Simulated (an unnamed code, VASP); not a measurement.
## Two plane-wave programs on NbH2

```xyz
3
Lattice="-0.0905 2.2144 2.2144 2.2144 -0.0905 2.2144 2.2144 2.2144 -0.0905" Properties=species:S:1:pos:R:3 pbc="T T T"
Nb    0.0000    0.0000    0.0000
H     1.0846    1.0846    1.0846
H     3.2537    3.2537    3.2537
```

Alike in both runs: task single point; functional PBEsol; k mesh 16 × 16 × 16; occupations gaussian, width 0.15 eV; no spin polarisation.

|  | VASP | unnamed code |
| --- | --- | --- |
| version | VASP 6.6.1 | unnamed code |
| potentials or method | VASP PAW PBE potentials, release 64 (Nb_sv, H) | scalar-relativistic, plane waves, PAW |
| plane-wave cutoff (eV) | 520 | 520 |
| valence electrons in the cell | 15 | 15 |

The unnamed code gave:

- gap on the k mesh at the Fermi level (eV): none
- pressure (GPa): 1.0
- traceless stress, the component that is largest in VASP (GPa): 6.41
- rms of the force components (eV/Å): 0.201

Question: Estimate VASP's values.

Answer: gap on the k mesh at the Fermi level (eV): none; pressure (GPa): 0.5; traceless stress, the component that is largest in VASP (GPa): 6.39; rms of the force components (eV/Å): 0.200.

VASP's potentials were made for PBE, not for PBEsol. Atom by atom the forces differ by 0.001 eV/Å (rms over components). A gap of «none» marks a metal or a gap that the smearing closes.

Cost of the runs:

|  | VASP | unnamed code |
| --- | --- | --- |
| wall time | not given | 11 s |
| run on | 1 core | 1 thread |
| processor | Intel Xeon 6975P-C (Granite Rapids) | Arm Neoverse N1 |
| launch command | `mpirun -np 1 vasp_std > vasp.out` | `dft run input.yaml --threads 1 --pin off --max-ram 2048MiB --backend cpu --events-out ev --progress --plain --runs-dir out` |

Each time is that of a single run on a host shared with other jobs, which can slow it. A run may also have computed things that aren't shown. The unnamed code was a development build.
